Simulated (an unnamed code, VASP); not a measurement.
**One calculation of WC, two programs**

```
W C
1.0
     0.00000    2.31474    1.96753
     2.31474    0.00000    1.96753
     2.31474    2.31474    0.00000
W C
1 1
Direct
  0.00000 0.00000 0.00000
  0.50000 0.50000 0.50000
```

Alike in both runs: task single point; functional r2SCAN; k mesh 20 × 20 × 20; occupations gaussian, width 0.15 eV; no spin polarisation.

|  | VASP | unnamed code |
| --- | --- | --- |
| version | VASP 6.6.1 | unnamed code |
| potentials or method | VASP PAW PBE potentials, release 64 (W_sv, C) | scalar-relativistic, plane waves, PAW |
| plane-wave cutoff (eV) | 520 | 500 |
| valence electrons in the cell | 18 | 18 |

The unnamed code gave:

| Quantity | Value |
| --- | --- |
| gap on the k mesh at the Fermi level (eV) | none |
| pressure (GPa) | 16.9 |
| traceless stress, the component that is largest in VASP (GPa) | 81.70 |

Problem. Which values does VASP return?

Solution. gap on the k mesh at the Fermi level (eV): none; pressure (GPa): 18.6; traceless stress, the component that is largest in VASP (GPa): 81.85.

VASP's potentials were made for PBE, not for r2SCAN. A gap of «none» marks a metal or a gap that the smearing closes. The functional is the same, so the differences come from potentials, cutoffs and numerics.

Spin-orbit coupling is off throughout.

Run times:

|  | VASP | unnamed code |
| --- | --- | --- |
| wall time | not given | 23 s |
| run on | 1 core | 1 thread |
| processor | Intel Xeon 6975P-C (Granite Rapids) | Intel Xeon at 2.7 GHz |
| launch command | `mpirun -np 1 vasp_std > vasp.out` | `dft run input.yaml --threads 1 --pin off --max-ram 2560MiB --backend cpu --events-out ev --progress --plain --runs-dir out` |

Each time is that of a single run on a host shared with other jobs, which can slow it. A time includes anything else that the run computed. The unnamed code was a development build.
